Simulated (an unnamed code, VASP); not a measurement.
## One calculation of SiSeF2, two programs

INCAR

```
  ALGO = Normal
  EDIFF = 1E-6
  EDIFFG = -0.04
  ENCUT = 600
  GGA = PE
  IBRION = 2
  ISIF = 3
  ISMEAR = 0
  ISPIN = 2
  LASPH = T
  LCHARG = F
  LORBIT = 11
  LREAL = F
  LWAVE = F
  MAGMOM = 0 0 1 1
  NELM = 150
  NSW = 90
  PREC = Accurate
  SIGMA = 0.1
```

The input KPOINTS:

```
k-points
0
Gamma
  6 6 4
```

The input POSCAR:

```
SiSeF2
1.0
    3.3220019300      0.0000000000      0.0000000000
    0.0000000000      3.3220019300      0.0000000000
    0.0000000000      0.0000000000      4.0847995600
Si Se F
1 1 2
Direct
    0.5000000000      0.5000000000      0.5000000000
    0.0000000000      0.0000000000      0.0000000000
    0.0000000000      0.5000000000      0.0000000000
    0.5000000000      0.0000000000      0.0000000000
```

Input for the unnamed code:

```yaml
crystal:
  lattice:
    - [3.32200193, 0.0, 0.0]
    - [0.0, 3.32200193, 0.0]
    - [0.0, 0.0, 4.08479956]
  atoms:
    - { symbol: Si, position: [0.5, 0.5, 0.5] }
    - { symbol: Se, position: [0.0, 0.0, 0.0] }
    - { symbol: F, position: [0.0, 0.5, 0.0], spin: 1.0 }
    - { symbol: F, position: [0.5, 0.0, 0.0], spin: 1.0 }
basis:
  ecutwfc: 420
kpoints:
  mp_grid: { grid: [6, 6, 4] }
hamiltonian:
  xc: pbe
scf:
  occupations: { method: gaussian, width: 0.1 }
  lower_state_search: "off"
output:
  forces: true
  stress: true
  eigenvalues: true
  populations: true
magnetization:
  spin_polarized: true
relax:
  adjacent_minimum: "off"
  f_tol: 0.04
  max_steps: 70
  cell: { stress_tol: 0.4 }
```

Alike in both runs: task relaxation of cell and atoms; functional PBE; k mesh 6 × 6 × 4; occupations gaussian, width 0.1 eV; collinear spin.

|  | VASP | unnamed code |
| --- | --- | --- |
| version | VASP 6.6.1 | unnamed code |
| potentials or method | VASP PAW PBE potentials, release 64 (Si, Se, F), cutoff 600 eV | scalar-relativistic, plane waves, PAW |
| valence electrons in the cell | 24 | 34 |

```tsv
	VASP	unnamed code	unnamed code less VASP
gap on the k mesh at the Fermi level, each at its own relaxed structure (eV)	none	none	-
net moment per atom (μB)	0.00	0.00	0.000
relaxed volume (Å³/atom)	13.97	15.37	+1.404
relaxed length of the cell vector where the two differ most in proportion (Å)	4.511	4.761	+0.2503
```

A gap of «none» marks a metal or a gap that the smearing closes. One of these differences is far larger than is usual between the two programs; its cause wasn't traced. VASP's potentials hold 24 valence electrons a cell and the unnamed code's 34, so a difference there can come from the potentials and not from the codes. The unnamed code's warnings: seeded moment not kept.

The k mesh is coarse, so the values compare programs but aren't converged. Noted on VASP's run: the volume moved by over 15 %.

Cost of the runs:

- unnamed code: 173 s of wall time on 1 thread of an Intel Xeon at 2.7 GHz, started by `dft run input.yaml --threads 1 --pin off --max-ram 2560MiB --backend cpu --events-out ev --progress --plain --runs-dir out`.

Each time is that of a single run on a shared host, so it is rough. The unnamed code's time covers its whole relaxation, of 22 steps. The unnamed code was a development build. These times show the scale of the cost.
